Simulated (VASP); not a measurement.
# Cs (P6_3/mmc) in VASP: single point with r2SCAN

Aim: the single point of Cs with r2SCAN.

Everything below comes from runs of VASP 6.6.1. Logs are shortened: lines on timing, memory, paths and dates and some standing lists are left out, and cuts for length are marked.

## Step 1: The cell of the first run

It takes space group P6_3/mmc (No. 194, hexagonal). The conventional cell has a = 5.599 Å, b = 5.599 Å, c = 9.139 Å, α = 90.00°, β = 90.00°, γ = 120.00°.

This isn't the form of Cs at room conditions, which is bcc.

## Step 2: Single point, r2SCAN

Input file POSCAR:

```
Cs
1.0
    5.5986196141      0.0000000000      0.0000000000
   -2.7993098071      4.8485468119      0.0000000000
    0.0000000000      0.0000000000      9.1389271056
Cs
2
Direct
    0.3333333333      0.6666666667      0.2500000000
    0.6666666667      0.3333333333      0.7500000000
```

Input file INCAR.step1:

```
SYSTEM = Cs
PREC = Accurate ; ENCUT = 520
ISMEAR = 0 ; SIGMA = 0.1
LREAL = .FALSE. ; LASPH = .TRUE.
NELM = 80 ; NBANDS = 16
GGA = PE ; ALGO = Normal
EDIFF = 1E-4 ; LWAVE = .TRUE.
LCHARG = .FALSE.
```

Input file INCAR.step2:

```
SYSTEM = Cs
PREC = Accurate ; ENCUT = 520
EDIFF = 1E-6 ; ISMEAR = 0
SIGMA = 0.1 ; LREAL = .FALSE.
LASPH = .TRUE. ; NELM = 80
ALGO = Normal ; ISIF = 2
LWAVE = .FALSE. ; LCHARG = .TRUE.
METAGGA = R2SCAN ; LMIXTAU = .TRUE.
LELF = .TRUE. ; LVHAR = .TRUE.
NBANDS = 16 ; ISTART = 1
```

Input file KPOINTS:

```
Automatic mesh
0
G
  12 12 6
  0 0 0
```

Potentials or basis: VASP PAW PBE potentials, release 64 (Cs_sv).

Started as:

```
$ cat potpaw_PBE.64/Cs_sv/POTCAR > POTCAR
$ cp INCAR.step1 INCAR
$ mpirun -np 1 vasp_std > vasp.out
$ cp INCAR.step2 INCAR
$ mpirun -np 1 vasp_std > vasp.out
```

OUTCAR:

```text
SYSTEM = Cs
   PREC = Accurate
   ENCUT = 520
   EDIFF = 1E-6
   ISMEAR = 0
   LREAL = .FALSE.
   LASPH = .TRUE.
   NELM = 80
   ISIF = 2
   METAGGA = R2SCAN
   ISTART = 1

 ion  position               nearest neighbor table
   1  0.333  0.667  0.250-
   2  0.667  0.333  0.750-

  LATTYP: Found a hexagonal cell.
 ALAT       =     5.5986196141
 C/A-ratio  =     1.6323536399

  Lattice vectors:

 A1 = (   5.5986196141,   0.0000000000,   0.0000000000)
 A2 = (  -2.7993098071,   4.8485468119,   0.0000000000)
 A3 = (   0.0000000000,   0.0000000000,   9.1389271056)

Analysis of symmetry for initial positions (statically):
=====================================================================
 Subroutine PRICEL returns:
 Original cell was already a primitive cell.

 Routine SETGRP: Setting up the symmetry group for a
 hexagonal supercell.

 Subroutine GETGRP returns: Found 24 space group operations
 (whereof 12 operations were pure point group operations)
 out of a pool of 24 trial point group operations.

The static configuration has the point symmetry D_3d.
 The point group associated with its full space group is D_6h.

Analysis of symmetry for dynamics (positions and initial velocities):
=====================================================================
 Subroutine PRICEL returns:
 Original cell was already a primitive cell.

 Routine SETGRP: Setting up the symmetry group for a
 hexagonal supercell.

 Subroutine GETGRP returns: Found 24 space group operations
 (whereof 12 operations were pure point group operations)
 out of a pool of 24 trial point group operations.

The dynamic configuration has the point symmetry D_3d.
 The point group associated with its full space group is D_6h.

 Subroutine INISYM returns: Found 24 space group operations
 (whereof 12 operations are pure point group operations),
 and found     1 'primitive' translations

----------------------------------------------------------------------------------------

                                     Primitive cell

  volume of cell :     248.0777

  direct lattice vectors                    reciprocal lattice vectors
     5.598619614  0.000000000  0.000000000     0.178615457  0.103123682  0.000000000
    -2.799309807  4.848546812  0.000000000     0.000000000  0.206247364  0.000000000
     0.000000000  0.000000000  9.138927106     0.000000000  0.000000000  0.109422035

  length of vectors
     5.598619614  5.598619614  9.138927106     0.206247364  0.206247364  0.109422035

  position of ions in fractional coordinates (direct lattice)
     0.333333333  0.666666667  0.250000000
     0.666666667  0.333333333  0.750000000

  ion indices of the primitive-cell ions
   primitive index   ion index
                 1           1
                 2           2

----------------------------------------------------------------------------------------

 KPOINTS: Automatic mesh

Automatic generation of k-mesh.
 Grid dimensions read from file:
 generate k-points for:   12   12    6

 Generating k-lattice:

  Cartesian coordinates                     Fractional coordinates (reciprocal lattice)
     0.014884621  0.008593640  0.000000000     0.083333333 -0.000000000  0.000000000
     0.000000000  0.017187280  0.000000000     0.000000000  0.083333333  0.000000000
     0.000000000  0.000000000  0.018237006     0.000000000  0.000000000  0.166666667

  Length of vectors
     0.017187280  0.017187280  0.018237006

  Shift w.r.t. Gamma in fractional coordinates (k-lattice)
     0.000000000  0.000000000  0.000000000

 Subroutine IBZKPT returns following result:
 ===========================================

 Found     76 irreducible k-points:

 Following reciprocal coordinates:
            Coordinates               Weight
  0.000000  0.000000  0.000000      1.000000
  0.083333  0.000000  0.000000      6.000000
  0.166667  0.000000  0.000000      6.000000
  0.250000  0.000000  0.000000      6.000000
  0.333333  0.000000  0.000000      6.000000
  0.416667  0.000000  0.000000      6.000000
[... 16 lines left out ...]
  0.250000  0.000000  0.166667     12.000000
  0.333333  0.000000  0.166667     12.000000
 [... further k-points ...]
   k-points           NKPTS =     76   k-points in BZ     NKDIM =     76   number of bands    NBANDS=     16
   number of dos      NEDOS =    301   number of ions     NIONS =      2
   total plane-waves  NPLWV = 123480
   dimension x,y,z NGX =    42 NGY =   42 NGZ =   70
   dimension x,y,z NGXF=    84 NGYF=   84 NGZF=  140
   ions per type =               2
   NGX,Y,Z   is equivalent  to a cutoff of  12.47, 12.47, 12.73 a.u.
   NGXF,Y,Z  is equivalent  to a cutoff of  24.94, 24.94, 25.47 a.u.
 SYSTEM =  Cs
   PREC   = accura    normal or accurate (medium, high low for compatibility)
   ISTART =      1    job   : 0-new  1-cont  2-samecut
   ICHARG =      0    charge: 1-file 2-atom 10-const
   ISPIN  =      1    spin polarized calculation?
   LNONCOLLINEAR =      F non collinear calculations
   LSORBIT =      F    spin-orbit coupling
   LASPH  =      T    aspherical Exc in radial PAW
   ENCUT  =  520.0 eV  38.22 Ry    6.18 a.u.  10.41 10.41 16.99*2*pi/ulx,y,z
   NELM   =     80;   NELMIN=  2; NELMDL=  0     # of ELM steps
   EDIFF  = 0.1E-05   stopping-criterion for ELM
   LREAL  =      F    real-space projection
   EDIFFG = 0.1E-04   stopping-criterion for IOM
   NSW    =      0    number of steps for IOM
   IBRION =     -1    ionic relax: 0-MD 1-quasi-New 2-CG
   NFREE  =      0    steps in history (QN), initial steepest desc. (CG)
   ISIF   =      2    stress and relaxation
   ISYM   =      2    0-nonsym 1-usesym 2-fastsym
   POTIM  = 0.5000    time-step for ionic-motion
   TEBEG  =    0.0;   TEEND  =   0.0 temperature during run
   PSTRESS=    0.0 pullay stress
   NELECT =      18.0000    total number of electrons
   NUPDOWN=      -1.0000    fix difference up-down
   EMIN   =  10.00;   EMAX   =-10.00  energy-range for DOS
   EFERMI =   0.00;   METHOD = LEGACY
   ISMEAR =     0;   SIGMA  =   0.10  broadening in eV -4-tet -1-fermi 0-gaus
   EFERMI_NEDOS =   21; number of points for ismear=-14 and -15
   IALGO  =     38    algorithm
   IMIX   =      4    mixing-type and parameters
     AMIX     =   0.40;   BMIX     =  1.00
     AMIX_MAG =   1.60;   BMIX_MAG =  1.00
  volume/ion in A,a.u.               =     124.04       837.06
  Fermi-wavevector in a.u.,A,eV,Ry     =   0.682815  1.290333  6.343531  0.466236
  Thomas-Fermi vector in A             =   1.761998
   LORBIT       =      0    0 simple, 1 ext, 2 COOP (PROOUT), +10 PAW based schemes
   METAGGA = R2SCAN    functional components
   LHFCALC =     F    Hartree Fock is set to
   AEXX    =    0.0000 exact exchange contribution
   IVDW    =     0    specifies the selected vdW correction
   LEPSILON=     F    determine dielectric tensor
   LRPA    =     F    only Hartree local field effects (RPA)
 non-spin polarized calculation
 Gauss-broadening in eV      SIGMA  =   0.10
  energy-cutoff  :      520.00
  volume of cell :      248.08
 maximum number of plane-waves:      6736
 NGX is ok and might be reduce to    42
   NGX = 21   NGY = 21   NGZ = 33

 number of electron      17.9999999 magnetization

 Free energy of the ion-electron system (eV)
  ---------------------------------------------------
  ext. energy  EPLUGINS =         0.00000000
  ---------------------------------------------------
  free energy    TOTEN  =       -50.03973094 eV

  energy without entropy =      -50.02811690  energy(sigma->0) =      -50.03392392

 E-fermi :   0.3557     XC(G=0):  -5.4456

 val. band max:        0.3439944365   @ k =   0.1667   0.0000   0.1667
 cond. band min:       0.3568522245   @ k =   0.3333   0.1667   0.3333
 fundamental gap:      0.0128577879
 Fermi energy:         0.3557052930

 k-point     1 :       0.0000    0.0000    0.0000
  band No.  band energies     occupation
      1     -24.4740      2.00000
      2     -24.4692      2.00000
      3     -10.9582      2.00000
      4     -10.8653      2.00000
      5     -10.8653      2.00000
      6     -10.8509      2.00000
[... 8 lines left out ...]
     15       3.3212      0.00000
     16       3.3212      0.00000

 k-point     2 :       0.0833    0.0000    0.0000
  band No.  band energies     occupation
      1     -24.4737      2.00000
      2     -24.4691      2.00000
      3     -10.9557      2.00000
      4     -10.8708      2.00000
      5     -10.8670      2.00000
      6     -10.8566      2.00000
[... 8 lines left out ...]
     15       3.2025      0.00000
     16       3.3846      0.00000

 k-point     3 :       0.1667    0.0000    0.0000
  band No.  band energies     occupation
      1     -24.4729      2.00000
      2     -24.4687      2.00000
      3     -10.9488      2.00000
      4     -10.8859      2.00000
      5     -10.8719      2.00000
      6     -10.8717      2.00000
[... 8 lines left out ...]
     15       3.2022      0.00000
     16       3.3601      0.00000

 k-point     4 :       0.2500    0.0000    0.0000
  band No.  band energies     occupation
      1     -24.4718      2.00000
      2     -24.4683      2.00000
      3     -10.9383      2.00000
      4     -10.9066      2.00000
      5     -10.8922      2.00000
      6     -10.8778      2.00000
[... 8 lines left out ...]
     15       3.1997      0.00000
     16       3.4664      0.00000

 k-point     5 :       0.3333    0.0000    0.0000
  band No.  band energies     occupation
      1     -24.4706      2.00000
      2     -24.4679      2.00000
      3     -10.9276      2.00000
      4     -10.9262      2.00000
      5     -10.9120      2.00000
      6     -10.8838      2.00000
[... 8 lines left out ...]
     15       3.0390      0.00000
     16       3.8189      0.00000

 k-point     6 :       0.4167    0.0000    0.0000
  band No.  band energies     occupation
      1     -24.4696      2.00000
      2     -24.4677      2.00000
      3     -10.9429      2.00000
      4     -10.9262      2.00000
      5     -10.9150      2.00000
      6     -10.8881      2.00000
[... 8 lines left out ...]
     15       2.9377      0.00000
     16       4.0700      0.00000

 k-point     7 :       0.5000    0.0000    0.0000
  band No.  band energies     occupation
      1     -24.4692      2.00000
      2     -24.4677      2.00000
      3     -10.9485      2.00000
      4     -10.9313      2.00000
      5     -10.9098      2.00000
      6     -10.8896      2.00000
[... 8 lines left out ...]
     15       2.9032      0.00000
     16       4.1997      0.00000

 k-point     8 :       0.0833    0.0833    0.0000
  band No.  band energies     occupation
      1     -24.4731      2.00000
      2     -24.4688      2.00000
      3     -10.9510      2.00000
      4     -10.8801      2.00000
      5     -10.8731      2.00000
      6     -10.8645      2.00000
[... 8 lines left out ...]
     15       3.2808      0.00000
     16       3.2825      0.00000

 k-point     9 :       0.1667    0.0833    0.0000
  band No.  band energies     occupation
      1     -24.4722      2.00000
      2     -24.4684      2.00000
      3     -10.9423      2.00000
      4     -10.8967      2.00000
      5     -10.8878      2.00000
      6     -10.8732      2.00000
[... 8 lines left out ...]
     15       3.2048      0.00000
     16       3.3811      0.00000
[... 172 lines left out ...]
 k-point    19 :       0.3333    0.3333    0.0000
  band No.  band energies     occupation
      1     -24.4681      2.00000
      2     -24.4681      2.00000
      3     -10.9308      2.00000
      4     -10.9156      2.00000
      5     -10.9156      2.00000
      6     -10.8985      2.00000
[... 8 lines left out ...]
     15       2.6295      0.00000
     16       3.5892      0.00000

 k-point    20 :       0.0000    0.0000    0.1667
  band No.  band energies     occupation
      1     -24.4736      2.00000
      2     -24.4695      2.00000
      3     -10.9511      2.00000
      4     -10.8643      2.00000
      5     -10.8643      2.00000
      6     -10.8574      2.00000
[... 8 lines left out ...]
     15       3.2509      0.00000
     16       3.2509      0.00000

 k-point    21 :       0.0833    0.0000    0.1667
  band No.  band energies     occupation
      1     -24.4734      2.00000
      2     -24.4694      2.00000
      3     -10.9491      2.00000
      4     -10.8696      2.00000
      5     -10.8660      2.00000
      6     -10.8619      2.00000
[... 8 lines left out ...]
     15       3.1067      0.00000
     16       3.2963      0.00000

 k-point    22 :       0.1667    0.0000    0.1667
  band No.  band energies     occupation
      1     -24.4726      2.00000
      2     -24.4690      2.00000
      3     -10.9435      2.00000
      4     -10.8841      2.00000
      5     -10.8762      2.00000
      6     -10.8705      2.00000
[... 8 lines left out ...]
     15       3.1518      0.00000
     16       3.3662      0.00000

 k-point    23 :       0.2500    0.0000    0.1667
  band No.  band energies     occupation
      1     -24.4716      2.00000
      2     -24.4685      2.00000
      3     -10.9366      2.00000
      4     -10.9030      2.00000
      5     -10.8957      2.00000
      6     -10.8765      2.00000
[... 8 lines left out ...]
     15       3.1934      0.00000
     16       3.4677      0.00000

 k-point    24 :       0.3333    0.0000    0.1667
  band No.  band energies     occupation
      1     -24.4704      2.00000
      2     -24.4681      2.00000
      3     -10.9370      2.00000
      4     -10.9186      2.00000
      5     -10.9096      2.00000
      6     -10.8823      2.00000
[... 8 lines left out ...]
     15       3.0779      0.00000
     16       3.7573      0.00000

 [... further k-points ...]

------------------------ aborting loop because EDIFF is reached ----------------------------------------

  FORCE on cell =-STRESS in cart. coord.  units (eV):
  Direction    XX          YY          ZZ          XY          YZ          ZX
  --------------------------------------------------------------------------------------
  -------------------------------------------------------------------------------------
  Total        0.0143057      0.0143057      0.0020997     -0.0000000     -0.0000000     -0.0000000
  in kB        0.0923913      0.0923913      0.0135608     -0.0000000     -0.0000000     -0.0000000
  external PRESSURE =       0.0661145 kB  Pullay stress =       0.0000000 kB

 VOLUME and BASIS-vectors are now :
 -----------------------------------------------------------------------------
  energy-cutoff  :      520.00
  volume of cell :      248.08
      direct lattice vectors                 reciprocal lattice vectors
     5.598619614  0.000000000  0.000000000     0.178615457  0.103123682  0.000000000
    -2.799309807  4.848546812  0.000000000     0.000000000  0.206247364  0.000000000
     0.000000000  0.000000000  9.138927106     0.000000000  0.000000000  0.109422035

 POSITION                                       TOTAL-FORCE (eV/Angst)
 -----------------------------------------------------------------------------------
     -0.00000      3.23236      2.28473        -0.000000      0.000000      0.000000
      2.79931      1.61618      6.85420         0.000000     -0.000000      0.000000
 -----------------------------------------------------------------------------------
    total drift:                                0.000000     -0.000000      0.000000

  FREE ENERGIE OF THE ION-ELECTRON SYSTEM (eV)
  ---------------------------------------------------
  free  energy   TOTEN  =       -50.0397309396 eV

  energy  without entropy=      -50.0281169022  energy(sigma->0) =      -50.03392392
```

It took 14 min on 1 thread of Intel Xeon 6975P-C (Granite Rapids), shared host; peak memory 0.51 GiB.

Results:

```
Free energy            : -50.0397 eV
Pressure               : 0.0 GPa
Band gap on the k mesh : zero (bands 9 and 10 overlap by 1.87 eV)
```

Caveat: the PAW data sets were made with another functional, which shifts forces and pressure a little; spin-orbit coupling is left out, which moves the levels of the heavy elements.
